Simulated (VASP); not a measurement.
Wanted: the native input for a VASP 6.6.1 run.

```
Task                   : single point
Functional             : r2SCAN
Potentials or basis    : VASP PAW PBE potentials, release 64 (Y_sv, Ge_d)
Cutoff                 : 520 eV
k mesh                 : 7 × 7 × 4
Occupations            : fermi-dirac, width 0.05 eV
Spin                   : no spin polarisation
Dipole correction      : no
Further INCAR settings : ALGO = Normal; EDIFF = 1e-06; NBANDS = 40
```

Y2Ge3:

```
Y Ge
1.0
     4.39243    0.00000    0.00000
    -2.19621    3.80395    0.00000
     0.00000    0.00000    7.10729
Y Ge
2 3
Direct
  0.00000 0.00000 0.27007
  0.00000 0.00000 0.72993
  0.66667 0.33333 0.00000
  0.66667 0.33333 0.50000
  0.33333 0.66667 0.00000
```

These files were run (other wordings do the same):

POSCAR

```
Y2Ge3
1.0
    4.3924264328      0.0000000000      0.0000000000
   -2.1962132164      3.8039528751      0.0000000000
    0.0000000000      0.0000000000      7.1072950000
Y Ge
2 3
Direct
    0.0000000000      0.0000000000      0.2700710000
    0.0000000000      0.0000000000      0.7299290000
    0.6666666667      0.3333333333      0.0000000000
    0.6666666667      0.3333333333      0.5000000000
    0.3333333333      0.6666666667      0.0000000000
```

INCAR.step1

```
PREC = Accurate ; ENCUT = 520
ISMEAR = -1 ; SIGMA = 0.05
LREAL = F ; LASPH = T
NELM = 80 ; NBANDS = 40
GGA = PE ; ALGO = Normal
EDIFF = 1E-4 ; LWAVE = T
LCHARG = F
```

INCAR.step2

```
PREC = Accurate ; ENCUT = 520
EDIFF = 1E-6 ; ISMEAR = -1
SIGMA = 0.05 ; LREAL = F
LASPH = T ; NELM = 80
ALGO = Normal ; ISIF = 2
LWAVE = F ; LCHARG = T
METAGGA = R2SCAN ; LMIXTAU = T
LELF = T ; LVHAR = T
NBANDS = 40 ; ISTART = 1
```

KPOINTS

```
Automatic mesh
0
Gamma
  7 7 4
```

Potentials or basis: VASP PAW PBE potentials, release 64 (Y_sv, Ge_d).

Launch:

```bash
$ cat potpaw_PBE.64/Y_sv/POTCAR potpaw_PBE.64/Ge_d/POTCAR > POTCAR
$ cp INCAR.step1 INCAR
$ mpirun -np 1 vasp_std > vasp.out
$ cp INCAR.step2 INCAR
$ mpirun -np 1 vasp_std > vasp.out
```

It gave:

| Item | Value |
| --- | --- |
| Pressure | -0.6 GPa |
| Largest force | 0.136 eV/Å |
| Band gap on the k mesh | zero (bands 32 and 33 overlap by 1.43 eV) |

Caveat: the PAW data sets were made with another functional, which shifts forces and pressure a little.

It took 4.4 min on 1 thread of Intel(R) Xeon(R) 6975P-C (Granite Rapids), on a shared host, peak memory 0.34 GiB.
